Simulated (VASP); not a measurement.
Write the native input for VASP 6.6.1 that does the following.

```yaml
Task: single point
Functional: PBE
Potentials_or_basis: VASP PAW PBE potentials, release 64 (Hf_pv, C)
Cutoff: 600 eV
k_mesh: 10 × 10 × 10
Occupations: fermi-dirac, width 0.05 eV
Spin: no spin polarisation
Dipole_correction: no
Further_INCAR_settings: ALGO = Normal; EDIFF = 1e-06; NBANDS = 14
```

The structure of HfC lies in POSCAR:

```
HfC
1.0
    0.0000000000      2.3257660467      2.3257660467
    2.3257660467      0.0000000000      2.3257660467
    2.3257660467      2.3257660467      0.0000000000
Hf C
1 1
Direct
    0.5000000000      0.5000000000      0.5000000000
    0.0000000000      0.0000000000      0.0000000000
```

The input as run:

INCAR

```
PREC     = Accurate       # precision mode
ENCUT    = 600            # plane-wave cutoff, eV
EDIFF    = 1E-6           # SCF threshold, eV
ISMEAR   = -1             # smearing method
SIGMA    = 0.05           # smearing width, eV
LREAL    = F              # projectors in reciprocal space
LASPH    = T              # aspherical terms in the spheres
NELM     = 120            # most SCF steps
ALGO     = Normal         # electronic algorithm
ISIF     = 2              # what is computed and relaxed
LWAVE    = F              # write WAVECAR
LCHARG   = T              # write CHGCAR
GGA      = PE             # functional
LELF     = T              # ELF
LVHAR    = T            
NBANDS   = 14             # bands
GGA_COMPAT= F
```

KPOINTS

```
regular mesh
0
Gamma
  10 10 10
```

Potentials or basis: VASP PAW PBE potentials, release 64 (Hf_pv, C).

Run with:

```bash
$ cat potpaw_PBE.64/Hf_pv/POTCAR potpaw_PBE.64/C/POTCAR > POTCAR
$ mpirun -np 1 vasp_std > vasp.out
```

It gave:

| Item | Value |
| --- | --- |
| Pressure | -0.7 GPa |
| Band gap on the k mesh | zero (bands 7 and 8 overlap by 1.41 eV) |

Caveat: spin-orbit coupling is left out, which moves the levels of the heavy elements.

Run time: 20 s on 1 thread of Intel Xeon 8481C, on a shared host, peak memory 0.17 GiB.
